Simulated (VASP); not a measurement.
# C (Fd-3m) in VASP: elastic constants with r2SCAN

Aim: the elastic constants of C with r2SCAN.

Program: VASP 6.6.1. These are calculated values, not measurements. Logs are shortened: lines on timing, memory, paths and dates and some standing lists are left out, and cuts for length are marked.

**1. The cell of the first run**

The structure is cubic, space group Fd-3m (No. 227). The conventional cell has a = 3.523 Å, b = 3.523 Å, c = 3.523 Å, α = 90.00°, β = 90.00°, γ = 90.00°. Within 2.0 Å of C (site symmetry -43m) lie 4 C at 1.53 Å.

**2. Elastic constants, r2SCAN**

INCAR

```
PREC = Accurate
ENCUT = 600
EDIFF = 1E-8
ISMEAR = 0
SIGMA = 0.01
LREAL = F
LASPH = T
NELM = 100
ALGO = Normal
ISIF = 3
LWAVE = F
LCHARG = F
METAGGA = R2SCAN
LMIXTAU = T
NBANDS = 11
IBRION = 6
NFREE = 2
POTIM = 0.015
NSW = 1
```

KPOINTS

```
Automatic mesh
0
Gamma
  12 12 12
```

POSCAR

```
C
1.0
    0.0000000000      1.7615716731      1.7615716731
    1.7615716731      0.0000000000      1.7615716731
    1.7615716731      1.7615716731      0.0000000000
C
2
Direct
    0.5000000000      0.5000000000      0.5000000000
    0.7500000000      0.7500000000      0.7500000000
```

Potentials or basis: VASP PAW PBE potentials, release 64 (C).

The run is started by

```
$ cat potpaw_PBE.64/C/POTCAR > POTCAR
$ mpirun -np 1 vasp_std > vasp.out
```

OUTCAR:

```text
PREC = Accurate
   ENCUT = 600
   EDIFF = 1E-8
   ISMEAR = 0
   LREAL = F
   LASPH = T
   NELM = 100
   ISIF = 3
   METAGGA = R2SCAN
   IBRION = 6
   NFREE = 2
   POTIM = 0.015
   NSW = 1

 ion  position               nearest neighbor table
   1  0.500  0.500  0.500-   2 1.53   2 1.53   2 1.53   2 1.53
   2  0.750  0.750  0.750-   1 1.53   1 1.53   1 1.53   1 1.53

  LATTYP: Found a face centered cubic cell.
 ALAT       =     3.5231433462

  Lattice vectors:

 A1 = (   0.0000000000,   1.7615716731,   1.7615716731)
 A2 = (   1.7615716731,   0.0000000000,   1.7615716731)
 A3 = (   1.7615716731,   1.7615716731,   0.0000000000)

Analysis of symmetry for initial positions (statically):
=====================================================================
 Subroutine PRICEL returns:
 Original cell was already a primitive cell.

 Routine SETGRP: Setting up the symmetry group for a
 face centered cubic supercell.

 Subroutine GETGRP returns: Found 48 space group operations
 (whereof 24 operations were pure point group operations)
 out of a pool of 48 trial point group operations.

The static configuration has the point symmetry T_d .
 The point group associated with its full space group is O_h .

Analysis of symmetry for dynamics (positions and initial velocities):
=====================================================================
 Subroutine PRICEL returns:
 Original cell was already a primitive cell.

 Routine SETGRP: Setting up the symmetry group for a
 face centered cubic supercell.

 Subroutine GETGRP returns: Found 48 space group operations
 (whereof 24 operations were pure point group operations)
 out of a pool of 48 trial point group operations.

The dynamic configuration has the point symmetry T_d .
 The point group associated with its full space group is O_h .

 Subroutine INISYM returns: Found 48 space group operations
 (whereof 24 operations are pure point group operations),
 and found     1 'primitive' translations

----------------------------------------------------------------------------------------

                                     Primitive cell

  volume of cell :      10.9328

  direct lattice vectors                    reciprocal lattice vectors
     0.000000000  1.761571673  1.761571673    -0.283837443  0.283837443  0.283837443
     1.761571673  0.000000000  1.761571673     0.283837443 -0.283837443  0.283837443
     1.761571673  1.761571673  0.000000000     0.283837443  0.283837443 -0.283837443

  length of vectors
     2.491238551  2.491238551  2.491238551     0.491620873  0.491620873  0.491620873

  position of ions in fractional coordinates (direct lattice)
     0.500000000  0.500000000  0.500000000
     0.750000000  0.750000000  0.750000000

  ion indices of the primitive-cell ions
   primitive index   ion index
                 1           1
                 2           2

----------------------------------------------------------------------------------------

 KPOINTS: Automatic mesh

Automatic generation of k-mesh.
 Grid dimensions read from file:
 generate k-points for:   12   12   12

 Generating k-lattice:

  Cartesian coordinates                     Fractional coordinates (reciprocal lattice)
    -0.023653120  0.023653120  0.023653120     0.083333333  0.000000000  0.000000000
     0.023653120 -0.023653120  0.023653120     0.000000000  0.083333333  0.000000000
     0.023653120  0.023653120 -0.023653120     0.000000000  0.000000000  0.083333333

  Length of vectors
     0.040968406  0.040968406  0.040968406

  Shift w.r.t. Gamma in fractional coordinates (k-lattice)
     0.000000000  0.000000000  0.000000000

 Subroutine IBZKPT returns following result:
 ===========================================

 Found     72 irreducible k-points:

 Following reciprocal coordinates:
            Coordinates               Weight
  0.000000  0.000000  0.000000      1.000000
  0.083333  0.000000  0.000000      8.000000
[... 53 lines left out ...]
   NUPDOWN=      -1.0000    fix difference up-down
   EMIN   =  10.00;   EMAX   =-10.00  energy-range for DOS
   EFERMI =   0.00;   METHOD = LEGACY
   ISMEAR =     0;   SIGMA  =   0.01  broadening in eV -4-tet -1-fermi 0-gaus
   EFERMI_NEDOS =   21; number of points for ismear=-14 and -15
   IALGO  =     38    algorithm
   IMIX   =      4    mixing-type and parameters
     AMIX     =   0.40;   BMIX     =  1.00
     AMIX_MAG =   1.60;   BMIX_MAG =  1.00
  volume/ion in A,a.u.               =       5.47        36.89
  Fermi-wavevector in a.u.,A,eV,Ry     =   1.475235  2.787790 29.610604  2.176318
  Thomas-Fermi vector in A             =   2.589909
   LORBIT       =      0    0 simple, 1 ext, 2 COOP (PROOUT), +10 PAW based schemes
   METAGGA = R2SCAN    functional components
   LHFCALC =     F    Hartree Fock is set to
   AEXX    =    0.0000 exact exchange contribution
   IVDW    =     0    specifies the selected vdW correction
   LEPSILON=     F    determine dielectric tensor
   LRPA    =     F    only Hartree local field effects (RPA)
 finite differences with symmetry
 non-spin polarized calculation
 Gauss-broadening in eV      SIGMA  =   0.01
  energy-cutoff  :      600.00
  volume of cell :       10.93
 maximum number of plane-waves:       380
   NGX =  9   NGY =  9   NGZ =  9

--------------------------------------- Ionic step        1  -------------------------------------------

 number of electron       7.9999999 magnetization

 Free energy of the ion-electron system (eV)
  ---------------------------------------------------
  ext. energy  EPLUGINS =         0.00000000
  ---------------------------------------------------
  free energy    TOTEN  =       -19.64530500 eV

  energy without entropy =      -19.64530500  energy(sigma->0) =      -19.64530500

------------------------ aborting loop because EDIFF is reached ----------------------------------------

  FORCE on cell =-STRESS in cart. coord.  units (eV):
  Direction    XX          YY          ZZ          XY          YZ          ZX
  --------------------------------------------------------------------------------------
  -------------------------------------------------------------------------------------
  Total        1.0538572      1.0538572      1.0538572     -0.0000000     -0.0000000      0.0000000
  in kB      154.4405719    154.4405719    154.4405719     -0.0000000     -0.0000000      0.0000000
  external PRESSURE =     154.4405719 kB  Pullay stress =       0.0000000 kB
[... 89 lines left out ...]
  FREE ENERGIE OF THE ION-ELECTRON SYSTEM (eV)
  ---------------------------------------------------
  free  energy   TOTEN  =       -19.6202682454 eV

  energy  without entropy=      -19.6202682454  energy(sigma->0) =      -19.62026825

[... ionic steps 4 to 12 ...]

--------------------------------------- Ionic step       13  -------------------------------------------

 number of electron       7.9999999 magnetization

------------------------ aborting loop because EDIFF is reached ----------------------------------------
[... 67 lines left out ...]
--------------------------------------- Ionic step       15  -------------------------------------------

 number of electron       7.9999999 magnetization

 Free energy of the ion-electron system (eV)
  ---------------------------------------------------
  ext. energy  EPLUGINS =         0.00000000
  ---------------------------------------------------
  free energy    TOTEN  =       -19.64065485 eV

  energy without entropy =      -19.64065485  energy(sigma->0) =      -19.64065485

 E-fermi :  10.6135     XC(G=0): -14.4611

 val. band max:       10.5062529851   @ k =   0.0000   0.0000   0.0000
 cond. band min:      14.6802672605   @ k =   0.3333   0.3333   0.0000
 fundamental gap:      4.1740142754
 Fermi energy:        10.6134576113

 k-point     1 :       0.0000    0.0000    0.0000
  band No.  band energies     occupation
      1     -12.9578      2.00000
      2      10.0034      2.00000
      3      10.2583      2.00000
      4      10.5063      2.00000
      5      15.9760      0.00000
      6      16.1876      0.00000
      7      16.4107      0.00000
      8      24.9665      0.00000
      9      31.1648      0.00000
     10      38.0575      0.00000
     11      38.0592      0.00000
[... 309 lines left out ...]
 k-point    24 :      -0.4167    0.1667    0.0000
  band No.  band energies     occupation
      1      -6.3711      2.00000
      2      -3.2571      2.00000
      3       4.2047      2.00000
      4       6.3427      2.00000
      5      18.3197      0.00000
      6      21.1696      0.00000
      7      22.4932      0.00000
      8      26.9886      0.00000
      9      31.4242      0.00000
     10      36.0748      0.00000
     11      36.9314      0.00000

 [... further k-points ...]
[... 5 lines left out ...]
  --------------------------------------------------------------------------------------
  -------------------------------------------------------------------------------------
  Total        1.0565902      1.0613559      1.0613559      0.0000000     -0.0638172      0.0000000
  in kB      154.8410817    155.5394862    155.5394862      0.0000000     -9.3522721      0.0000000
  external PRESSURE =     155.3066847 kB  Pullay stress =       0.0000000 kB
[... 17 lines left out ...]
  FREE ENERGIE OF THE ION-ELECTRON SYSTEM (eV)
  ---------------------------------------------------
  free  energy   TOTEN  =       -19.6406548536 eV

  energy  without entropy=      -19.6406548536  energy(sigma->0) =      -19.64065485

 INTERNAL STRAIN TENSORS FROM STRAINED CELLS
 ============================================

 INTERNAL STRAIN TENSOR FOR ION    1 for displacements in x,y,z  (eV/Angst):
          X           Y           Z          XY          YZ          ZX
  --------------------------------------------------------------------------------
  x     0.00000    -0.00000    -0.00000     0.00000     4.25478     0.00000
  y     0.00000    -0.00000    -0.00000     0.00000     0.00000     4.25469
  z     0.00000    -0.00000     0.00000     4.25621    -0.00000     0.00000

 INTERNAL STRAIN TENSORS FROM DISPLACED ATOMS
 ============================================

 INTERNAL STRAIN TENSOR FOR ION    1 for displacements in x,y,z  (eV/Angst):
          X           Y           Z          XY          YZ          ZX
  --------------------------------------------------------------------------------
  x    -0.00000     0.00000     0.00000     0.00000     4.25421     0.00000
  y    -0.00000    -0.00000    -0.00000     0.00000     0.00000     4.25421
  z     0.00000     0.00000    -0.00000     4.25421     0.00000     0.00000

 INTERNAL STRAIN TENSOR FOR ION    2 for displacements in x,y,z  (eV/Angst):
          X           Y           Z          XY          YZ          ZX
  --------------------------------------------------------------------------------
  x     0.00000    -0.00000    -0.00000     0.00000    -4.25421     0.00000
  y     0.00000     0.00000     0.00000     0.00000     0.00000    -4.25421
  z    -0.00000    -0.00000     0.00000    -4.25421     0.00000     0.00000

 Eigenvectors and eigenvalues of the dynamical matrix
 ----------------------------------------------------

   1 f  =   41.010910 THz   257.679144 2PiTHz 1367.976692 cm-1   169.607417 meV
             X         Y         Z           dx          dy          dz
      1.761572  1.761572  1.761572     0.000000   -0.707107    0.000000
      2.642358  2.642358  2.642358     0.000000    0.707107    0.000000
[... 21 lines left out ...]
   6 f  =    0.000000 THz     0.000000 2PiTHz    0.000000 cm-1     0.000000 meV
             X         Y         Z           dx          dy          dz
      1.761572  1.761572  1.761572     0.000000    0.000000    0.707107
      2.642358  2.642358  2.642358     0.000000    0.000000    0.707107

--------------------------------------------------------------------------------------------------------

 ELASTIC MODULI CONTR FROM IONIC RELAXATION (kBar)
 Direction    XX          YY          ZZ          XY          YZ          ZX
 --------------------------------------------------------------------------------
 XX          -0.0000     -0.0000      0.0000     -0.0000      0.0000      0.0000
 YY          -0.0000     -0.0000     -0.0000     -0.0000     -0.0000      0.0000
 ZZ           0.0000     -0.0000     -0.0000      0.0000     -0.0000      0.0000
 XY          -0.0000     -0.0000      0.0000    -64.1757      0.0000     -0.0000
 YZ           0.0000     -0.0000     -0.0000      0.0000    -64.1757      0.0000
 ZX           0.0000      0.0000      0.0000     -0.0000      0.0000    -64.1757
 --------------------------------------------------------------------------------

 TOTAL ELASTIC MODULI (kBar)
 Direction    XX          YY          ZZ          XY          YZ          ZX
 --------------------------------------------------------------------------------
 XX       11721.6934   1478.3259   1478.3259      0.0000      0.0000     -0.0000
 YY        1478.3259  11721.6934   1478.3259      0.0000      0.0000      0.0000
 ZZ        1478.3259   1478.3259  11721.6934     -0.0000      0.0000     -0.0000
 XY           0.0000      0.0000     -0.0000   6329.7948     -0.0000     -0.0000
 YZ           0.0000      0.0000      0.0000     -0.0000   6329.7948      0.0000
 ZX          -0.0000      0.0000     -0.0000     -0.0000      0.0000   6329.7948
 --------------------------------------------------------------------------------
```

Run time: 26 min. Hardware: 1 thread of Intel Xeon Platinum 8488C (Sapphire Rapids), shared host; peak memory 0.23 GiB.

Results:

- Elastic constants C11, C12, C44: 1188, 163, 633 GPa
- Voigt bulk modulus: 505 GPa
- Highest phonon frequency at Γ: 1368 cm⁻¹

Phonon frequencies in cm⁻¹ (negative: imaginary):
| q point | frequencies |
| --- | --- |
| (0.000, 0.000, 0.000) | 0 0 0 1368 1368 1368 |

Elastic tensor in Voigt notation (GPa, in the Cartesian axes of the cell as first typed):
```
1188  163  163    0    0    0
 163 1188  163    0    0    0
 163  163 1188    0    0    0
   0    0    0  633    0    0
   0    0    0    0  633    0
   0    0    0    0    0  633
```

Clamped-ion elastic tensor (GPa):
```
1188  163  163    0    0    0
 163 1188  163    0    0    0
 163  163 1188    0    0    0
   0    0    0  639    0    0
   0    0    0    0  639    0
   0    0    0    0    0  639
```

Pressure term: the cell is under a pressure of 15.4 GPa, the mean of the first three numbers on the first "in kB" line of OUTCAR. By the convention of its IBRION = 6 tables, VASP leaves the pressure out of the nine constants of the upper-left block (C11, C12, …, C33). The slopes of stress against strain, which give the moduli and decide stability, include it. So 15.4 GPa was added to those nine, and the others, such as C44, are unchanged. That makes C11 1188 GPa in place of 1172, and the Voigt bulk modulus 505 GPa in place of 489. The table in the OUTCAR excerpt is as VASP printed it.

Caveat: the cell is under stress, which shifts elastic constants; the PAW data sets were made with another functional, which shifts forces and pressure a little.
